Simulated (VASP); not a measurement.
Write the native input for VASP 6.6.1 that does the following.

```
Task                   : single point
Functional             : PBE
Potentials or basis    : VASP PAW PBE potentials, release 64 (Zr_sv, N)
Cutoff                 : 520 eV
k mesh                 : 12 × 12 × 8
Occupations            : gaussian, width 0.1 eV
Spin                   : no spin polarisation
Dipole correction      : no
Further INCAR settings : ALGO = Normal; EDIFF = 1e-06; NBANDS = 42
```

The structure of Zr5N lies in POSCAR:

```
Zr5N
1.0
    5.5369219828      0.0000000000      0.0000000000
   -2.7684609914      4.7951150958      0.0000000000
    0.0000000000      0.0000000000      5.3197093568
Zr N
5 1
Direct
    0.0000000000      0.5000000000      0.5000000000
    0.3333333333      0.6666666667      0.0000000000
    0.6666666667      0.3333333333      0.0000000000
    0.5000000000      0.0000000000      0.5000000000
    0.5000000000      0.5000000000      0.5000000000
    0.0000000000      0.0000000000      0.0000000000
```

The cell was generated, and may not be a known phase.

These files were run (other wordings do the same):

INCAR

```
  ALGO = Normal
  EDIFF = 1E-6
  ENCUT = 520
  GGA = PE
  ISIF = 2
  ISMEAR = 0
  LASPH = T
  LCHARG = T
  LELF = T
  LREAL = F
  LVHAR = T
  LWAVE = F
  NBANDS = 42
  NELM = 100
  PREC = Accurate
  SIGMA = 0.1
```

KPOINTS

```
k-points
0
Gamma
  12 12 8
```

Potentials or basis: VASP PAW PBE potentials, release 64 (Zr_sv, N).

Launch:

```bash
$ cat potpaw_PBE.64/Zr_sv/POTCAR potpaw_PBE.64/N/POTCAR > POTCAR
$ mpirun -np 1 vasp_std > vasp.out
```

It gave:

The pressure is 0.0 GPa. The band gap on the k mesh is zero (an odd number of electrons rules out a gap without spin polarisation).

Run time: 5.3 min on 1 thread of AMD EPYC 9R45 96-Core Processor (Zen 5), with other jobs on the host, peak memory 0.49 GiB.
